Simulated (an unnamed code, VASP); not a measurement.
# Two plane-wave programs on Sn3Sb2

```
Sn Sb
1.0
     4.58583    0.00000    0.00000
    -2.29292    3.97145    0.00000
     0.00000    0.00000    7.13481
Sn Sb
3 2
Direct
  0.00000 0.00000 0.00000
  0.33333 0.66667 0.64500
  0.66667 0.33333 0.35500
  0.33333 0.66667 0.24500
  0.66667 0.33333 0.75500
```

Alike in both runs: task relaxation of cell and atoms; functional PBE; k mesh 6 × 6 × 4; occupations gaussian, width 0.1 eV; no spin polarisation.

```csv
,VASP,unnamed code
version,VASP 6.6.1,unnamed code
potentials or method,"VASP PAW PBE potentials, release 64 (Sn_d, Sb), cutoff 600 eV","scalar-relativistic, plane waves, PAW"
valence electrons in the cell,52,72
```

The unnamed code gave:

```
gap on the k mesh at the Fermi level, each at its own relaxed structure (eV) : none
relaxed volume (Å³/atom)                                                     : 31.45
relaxed cell length with the largest relative difference (Å)                 : 6.412
```

Problem. Estimate VASP's values.

Solution. gap on the k mesh at the Fermi level, each at its own relaxed structure (eV): none; relaxed volume (Å³/atom): 31.48; relaxed cell length with the largest relative difference (Å): 6.418.

A gap of «none» marks a metal or a gap that the smearing closes. VASP's potentials hold 52 valence electrons a cell and the unnamed code's 72, so a difference there can come from the potentials and not from the codes.

Spin-orbit coupling is off throughout. Noted on VASP's run: the volume moved by over 15 %.

Cost of the runs:

|  | VASP | unnamed code |
| --- | --- | --- |
| wall time | not given | 148 s |
| run on | 1 core | 1 thread |
| processor | Intel Xeon Platinum 8559C (Emerald Rapids) | Intel Xeon Platinum 8375C (Ice Lake) |
| launch command | `mpirun -np 1 vasp_std > vasp.out` | `dft run input.yaml --threads 1 --pin off --max-ram 2560MiB --backend cpu --events-out ev --progress --plain --runs-dir out` |

Each run was timed once on a host shared with other jobs, which can slow it. The unnamed code's time covers its whole relaxation, of 15 steps. The unnamed code was a development build. These times show the scale of the cost.
